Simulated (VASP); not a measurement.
Input of a VASP 6.6.1 run:

Contents of INCAR:

```
SYSTEM = Mg
  PREC = Accurate
  ENCUT = 520
  EDIFF = 1E-7
  ISMEAR = 0
  SIGMA = 0.1
  LREAL = .FALSE.
  LASPH = .TRUE.
  NELM = 60
  ALGO = Normal
  ISIF = 2
  LWAVE = .FALSE.
  LCHARG = .TRUE.
  LDIPOL = .TRUE.
  IDIPOL = 3
  DIPOL = 0.5 0.5 0.500
  GGA = PE
  LELF = .TRUE.
  LVHAR = .TRUE.
  LVACPOTAV = .TRUE.
  NBANDS = 10
```

File KPOINTS:

```
regular mesh
0
G
  6 6 1
  0 0 0
```

File POSCAR:

```
Mg
1.0
    5.2159540000      0.0000000000      0.0000000000
   -2.6079770000      4.5171480000      0.0000000000
    0.0000000000      0.0000000000     14.0000000000
Mg
3
Direct
    0.5000000000      0.0000000000      0.5000000000
    0.0000000000      0.5000000000      0.5000000000
    0.5000000000      0.5000000000      0.5000000000
```

Potentials or basis: VASP PAW PBE potentials, release 64 (Mg).

Run with:

```bash
$ cat potpaw_PBE.64/Mg/POTCAR > POTCAR
$ mpirun -np 1 vasp_std > vasp.out
```

Problem. Predict the band gap on the k mesh.

Solution. Zero (bands 3 and 4 overlap by 0.18 eV).

Timing: the PBE single point behind this (3 atoms in its input) took 23 s of wall time on one MPI rank of Intel Xeon 6975P-C (Granite Rapids). The host was shared, so the time is rough.
